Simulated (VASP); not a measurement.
# CaMn2Bi2 (P-3m1) in VASP: further runs, part 2 of 2

VASP 6.6.1.

## (3) Single point, PBE, collinear spin, antiferromagnetic start

This run uses another cell than the first one, of 32.09 Å³/atom.

INCAR reads:

```
SYSTEM = CaMn2Bi2
ALGO = Normal
EDIFF = 1E-6
ENCUT = 520
GGA = PE
ISIF = 2
ISMEAR = -1
ISPIN = 2
LASPH = .TRUE.
LCHARG = .TRUE.
LELF = .TRUE.
LMAXMIX = 4
LORBIT = 11
LREAL = .FALSE.
LVHAR = .TRUE.
LWAVE = .FALSE.
MAGMOM = 0 2.8 -2.8 0 0
NBANDS = 45
NELM = 150
PREC = Accurate
SIGMA = 0.1
```

KPOINTS reads:

```
k-points
0
G
  7 7 4
  0 0 0
```

POSCAR reads:

```
CaMn2Bi2
1.0
    4.8044922496      0.0000000000      0.0000000000
   -2.4022461248      4.1608119877      0.0000000000
    0.0000000000      0.0000000000      8.0263413749
Ca Mn Bi
1 2 2
Direct
    0.0000000000      0.0000000000      0.0000000000
    0.6666666667      0.3333333333      0.6207350000
    0.3333333333      0.6666666667      0.3792650000
    0.6666666667      0.3333333333      0.2488090000
    0.3333333333      0.6666666667      0.7511910000
```

Potentials or basis: VASP PAW PBE potentials, release 64 (Ca_sv, Mn_pv, Bi_d).

Launch:

```bash
cat potpaw_PBE.64/Ca_sv/POTCAR potpaw_PBE.64/Mn_pv/POTCAR potpaw_PBE.64/Bi_d/POTCAR > POTCAR
mpirun -np 1 vasp_std > vasp.out
```

OUTCAR:

```text
SYSTEM = CaMn2Bi2
   EDIFF = 1E-6
   ENCUT = 520
   GGA = PE
   ISIF = 2
   ISMEAR = -1
   ISPIN = 2
   LASPH = .TRUE.
   LORBIT = 11
   LREAL = .FALSE.
   NELM = 150
   PREC = Accurate

 ion  position               nearest neighbor table
   1  0.000  0.000  0.000-   5 3.42   4 3.42   5 3.42   4 3.42   4 3.42   5 3.42
   2  0.667  0.333  0.621-   5 2.96   5 2.96   5 2.96   4 2.99
   3  0.333  0.667  0.379-   4 2.96   4 2.96   4 2.96   5 2.99
   4  0.667  0.333  0.249-   3 2.96   3 2.96   3 2.96   2 2.99   1 3.42   1 3.42   1 3.42
   5  0.333  0.667  0.751-   2 2.96   2 2.96   2 2.96   3 2.99   1 3.42   1 3.42   1 3.42

  LATTYP: Found a hexagonal cell.
 ALAT       =     4.8044922496
 C/A-ratio  =     1.6705909715

  Lattice vectors:

 A1 = (   4.8044922496,   0.0000000000,   0.0000000000)
 A2 = (  -2.4022461248,   4.1608119877,   0.0000000000)
 A3 = (   0.0000000000,   0.0000000000,   8.0263413749)

Analysis of symmetry for initial positions (statically):
=====================================================================
 Subroutine PRICEL returns:
 Original cell was already a primitive cell.

 Routine SETGRP: Setting up the symmetry group for a
 hexagonal supercell.

 Subroutine GETGRP returns: Found 12 space group operations
 (whereof 12 operations were pure point group operations)
 out of a pool of 24 trial point group operations.

The static configuration has the point symmetry D_3d.

Analysis of symmetry for dynamics (positions and initial velocities):
=====================================================================
 Subroutine PRICEL returns:
 Original cell was already a primitive cell.

 Routine SETGRP: Setting up the symmetry group for a
 hexagonal supercell.

 Subroutine GETGRP returns: Found 12 space group operations
 (whereof 12 operations were pure point group operations)
 out of a pool of 24 trial point group operations.

The dynamic configuration has the point symmetry D_3d.

Analysis of structural, dynamic, and magnetic symmetry:
[... 170 lines left out ...]
 fundamental gap:      0.1667446979
 Fermi energy:         4.4111551113

 spin component 1

 k-point     1 :       0.0000    0.0000    0.0000
  band No.  band energies     occupation
      1     -46.3701      1.00000
      2     -46.3701      1.00000
      3     -46.2745      1.00000
      4     -41.9548      1.00000
      5     -41.9531      1.00000
      6     -41.9531      1.00000
[... 1141 lines left out ...]
     44       7.5990      0.00000
     45       7.6328      0.00000

 [... further k-points ...]

 spin component 2

 k-point     1 :       0.0000    0.0000    0.0000
  band No.  band energies     occupation
      1     -46.3701      1.00000
      2     -46.3701      1.00000
      3     -46.2745      1.00000
      4     -41.9548      1.00000
      5     -41.9531      1.00000
      6     -41.9531      1.00000
[... 1141 lines left out ...]
     44       7.5990      0.00000
     45       7.6328      0.00000

 [... further k-points ...]

------------------------ aborting loop because EDIFF is reached ----------------------------------------

  FORCE on cell =-STRESS in cart. coord.  units (eV):
  Direction    XX          YY          ZZ          XY          YZ          ZX
  --------------------------------------------------------------------------------------
  -------------------------------------------------------------------------------------
  Total       -4.0119988     -4.0119981     -5.5748692      0.0000000      0.0000000      0.0000000
  in kB      -40.0615877    -40.0615809    -55.6675429      0.0000000      0.0000000      0.0000000
  external PRESSURE =     -45.2635705 kB  Pullay stress =       0.0000000 kB

 VOLUME and BASIS-vectors are now :
 -----------------------------------------------------------------------------
  energy-cutoff  :      520.00
  volume of cell :      160.45
      direct lattice vectors                 reciprocal lattice vectors
     4.804492250  0.000000000  0.000000000     0.208138540  0.120168852  0.000000000
    -2.402246125  4.160811988  0.000000000     0.000000000  0.240337704  0.000000000
     0.000000000  0.000000000  8.026341375     0.000000000  0.000000000  0.124589767

 POSITION                                       TOTAL-FORCE (eV/Angst)
 -----------------------------------------------------------------------------------
      0.00000      0.00000      0.00000         0.000000     -0.000000      0.000000
      2.40225      1.38694      4.98223         0.000000      0.000000     -0.277999
     -0.00000      2.77387      3.04411        -0.000000      0.000000      0.277999
      2.40225      1.38694      1.99703         0.000000     -0.000000      0.502679
     -0.00000      2.77387      6.02932        -0.000000     -0.000000     -0.502679
 -----------------------------------------------------------------------------------
    total drift:                                0.000000     -0.000000     -0.000000

  FREE ENERGIE OF THE ION-ELECTRON SYSTEM (eV)
  ---------------------------------------------------
  free  energy   TOTEN  =       -27.7293253908 eV

  energy  without entropy=      -27.7022993330  energy(sigma->0) =      -27.71581236

 total charge

# of ion       s       p       d       tot
------------------------------------------
    1        2.032   5.831   0.203   8.066
    2        0.252   6.136   4.902  11.291
    3        0.252   6.136   4.902  11.291
    4        1.439   1.619   9.884  12.942
    5        1.439   1.619   9.884  12.942
--------------------------------------------------
tot          5.415  21.343  29.774  56.532

 magnetization (x)

# of ion       s       p       d       tot
------------------------------------------
    1        0.000   0.000   0.000   0.000
    2        0.057   0.043   4.067   4.166
    3       -0.057  -0.043  -4.067  -4.166
    4       -0.004   0.018  -0.006   0.007
    5        0.004  -0.018   0.006  -0.007
--------------------------------------------------
tot          0.000   0.000   0.000   0.000
```

OSZICAR:

```text
N       E                     dE             d eps       ncg     rms          rms(c)
DAV:   1     0.773661757330E+03    0.77366E+03   -0.35278E+04  5101   0.164E+03
DAV:   2     0.427949216377E+02   -0.73087E+03   -0.70985E+03  5050   0.491E+02
DAV:   3    -0.249364388105E+02   -0.67731E+02   -0.65268E+02  5734   0.164E+02
DAV:   4    -0.287056976984E+02   -0.37693E+01   -0.36971E+01  7395   0.362E+01
DAV:   5    -0.289667180873E+02   -0.26102E+00   -0.25992E+00  7964   0.756E+00    0.163E+01
DAV:   6    -0.325506624400E+02   -0.35839E+01   -0.42147E+01  5767   0.385E+01    0.340E+01
DAV:   7    -0.274226795304E+02    0.51280E+01   -0.37536E+01  5690   0.287E+01    0.906E+00
DAV:   8    -0.278161266202E+02   -0.39345E+00   -0.13900E+00  6079   0.483E+00    0.487E+00
DAV:   9    -0.276416530794E+02    0.17447E+00   -0.72204E-01  6554   0.696E+00    0.307E+00
DAV:  10    -0.277280191370E+02   -0.86366E-01   -0.34066E-01  5985   0.252E+00    0.667E-01
DAV:  11    -0.277292511525E+02   -0.12320E-02   -0.19200E-02  6129   0.710E-01    0.412E-01
DAV:  12    -0.277291934395E+02    0.57713E-04   -0.30225E-03  6816   0.392E-01    0.158E-01
DAV:  13    -0.277292339596E+02   -0.40520E-04   -0.12276E-03  6162   0.197E-01    0.428E-02
DAV:  14    -0.277293123578E+02   -0.78398E-04   -0.25307E-04  5933   0.754E-02    0.488E-02
DAV:  15    -0.277293204595E+02   -0.81016E-05   -0.50049E-05  6016   0.515E-02    0.123E-02
DAV:  16    -0.277293246579E+02   -0.41984E-05   -0.19729E-05  4810   0.205E-02    0.454E-03
DAV:  17    -0.277293253908E+02   -0.73297E-06   -0.27096E-06  4621   0.966E-03
   1 F= -.27729325E+02 E0= -.27715812E+02  d E =-.270261E-01  mag=     0.0000
```

stdout:

```text
POSCAR found type information on POSCAR CaMnBi
 POSCAR found :  3 types and       5 ions
 scaLAPACK will be used
 LDA part: xc-table for (Slater+PW92), standard interpolation
 POSCAR, INCAR and KPOINTS ok, starting setup
 FFT: planning ... GRIDC
 FFT: planning ... GRID_SOFT
 FFT: planning ... GRID
 WAVECAR not read
 entering main loop
```

It took 13 min on 1 thread of AMD EPYC (Zen 3), shared host; peak memory 0.5 GiB.

Results:

* Free energy: -27.7293 eV
* Pressure: -4.5 GPa
* Largest force: 0.503 eV/Å
* Net moment: 0.00 μB per cell
* Site moments: Ca +0.00; Mn +4.17, -4.17; Bi +0.01, -0.01 μB
* Valence electrons inside the program's atomic spheres: Ca 8.07; Mn 11.29; Bi 12.94

Forces in eV/Å, atoms in the order of the input:
```
Ca   0.000  0.000  0.000
Mn   0.000  0.000 -0.278
Mn   0.000  0.000  0.278
Bi   0.000  0.000  0.503
Bi   0.000  0.000 -0.503
```

Caveat: the cell stands under tension; the antiferromagnetic order is the one typed at the start, and another may lie lower; spin-orbit coupling is left out, which moves the levels of the heavy elements.

## (4) Single point, PBE, collinear spin, antiferromagnetic start

This run uses another cell than the first one, of 28.65 Å³/atom.

INCAR reads:

```
SYSTEM = CaMn2Bi2
PREC = Accurate ; ENCUT = 520
EDIFF = 1E-6 ; ISMEAR = -1
SIGMA = 0.1 ; LREAL = .False.
LASPH = .True. ; NELM = 150
ALGO = Normal ; ISIF = 2
LWAVE = .False. ; LCHARG = .True.
ISPIN = 2 ; MAGMOM = 0 2.8 -2.8 0 0
LORBIT = 11 ; LMAXMIX = 4
GGA = PE ; LELF = .True.
LVHAR = .True. ; NBANDS = 45
```

KPOINTS reads:

```
regular mesh
0
Gamma
  7 7 4
  0 0 0
```

POSCAR: that of step 3 with these lines changed.

```diff
@@ -2,5 +2,5 @@
 1.0
-    4.8044922496      0.0000000000      0.0000000000
-   -2.4022461248      4.1608119877      0.0000000000
-    0.0000000000      0.0000000000      8.0263413749
+    4.6263820000      0.0000000000      0.0000000000
+   -2.3131910000      4.0065640000      0.0000000000
+    0.0000000000      0.0000000000      7.7287920000
 Ca Mn Bi
```

Launch:

```bash
cat potpaw_PBE.64/Ca_sv/POTCAR potpaw_PBE.64/Mn_pv/POTCAR potpaw_PBE.64/Bi_d/POTCAR > POTCAR
mpirun -np 1 vasp_std > vasp.out
```

Wall time 10 min (1 thread of Intel Xeon 8481C, shared host); peak memory 0.5 GiB.

The run converged. Its results:

| Quantity | Value |
| --- | --- |
| Free energy | -28.0577 eV |
| Pressure | -1.4 GPa |
| Largest force | 0.362 eV/Å |
| Net moment | 0.00 μB per cell |
| Site moments | Ca +0.00; Mn +4.03, -4.03; Bi +0.01, -0.01 μB |
| Valence electrons inside the program's atomic spheres | Ca 8.11; Mn 11.36; Bi 13.01 |

Forces in eV/Å, atoms in the order of the input:
```
Ca   0.000  0.000  0.000
Mn   0.000  0.000 -0.362
Mn   0.000  0.000  0.362
Bi   0.000  0.000  0.348
Bi   0.000  0.000 -0.348
```

Stress tensor (GPa, compression positive):
```
-0.72  0.00  0.00
 0.00 -0.72  0.00
 0.00  0.00 -2.64
```

Levels at points of the mesh, in eV from the Fermi level:
Spin up:
```tsv
k point	band 29	band 30	band 31	band 32	band 33	band 34	band 35	band 36	band 37	band 38
(0.00, 0.00, 0.00)	-1.49	-1.49	-0.51	0.08	0.08	0.66	0.70	0.70	1.33	2.04
(0.00, 0.00, 0.50)	-1.78	-1.37	-1.37	-0.12	-0.12	0.84	0.84	1.01	1.60	1.77
```
Spin down:
| k point | band 31 | band 32 | band 33 | band 34 | band 35 | band 36 |
| --- | --- | --- | --- | --- | --- | --- |
| (0.00, 0.00, 0.00) | -0.51 | 0.08 | 0.08 | 0.66 | 0.70 | 0.70 |
| (0.00, 0.00, 0.50) | -1.37 | -0.12 | -0.12 | 0.84 | 0.84 | 1.01 |

Caveat: the antiferromagnetic order is the one typed at the start, and another may lie lower; spin-orbit coupling is left out, which moves the levels of the heavy elements.

## (5) Summary

```tsv
cell	pressure (GPa)	moment (μB)	largest force (eV/Å)
a = 4.687, b = 4.687, c = 7.830 Å, angles 90.0, 90.0, 120.0°, 5 atoms	-2.6	0.00	0.41
a = 4.804, b = 4.804, c = 8.026 Å, angles 90.0, 90.0, 120.0°, 5 atoms	-4.5	0.00	0.50
a = 4.626, b = 4.626, c = 7.729 Å, angles 90.0, 90.0, 120.0°, 5 atoms	-1.4	0.00	0.36
```

Alike in all rows: task single point; level PBE; potentials or basis VASP PAW PBE potentials, release 64 (Ca_sv, Mn_pv, Bi_d); spin collinear, antiferromagnetic start; k mesh 7 × 7 × 4; cutoff (eV) 520; smearing fermi-dirac 0.1 eV.

Caveats: the antiferromagnetic order is the one typed at the start, and another may lie lower; spin-orbit coupling is left out, which moves the levels of the heavy elements; the cell stands under tension (at least some runs).

Absolute energies hang on the potentials; compare differences alone.
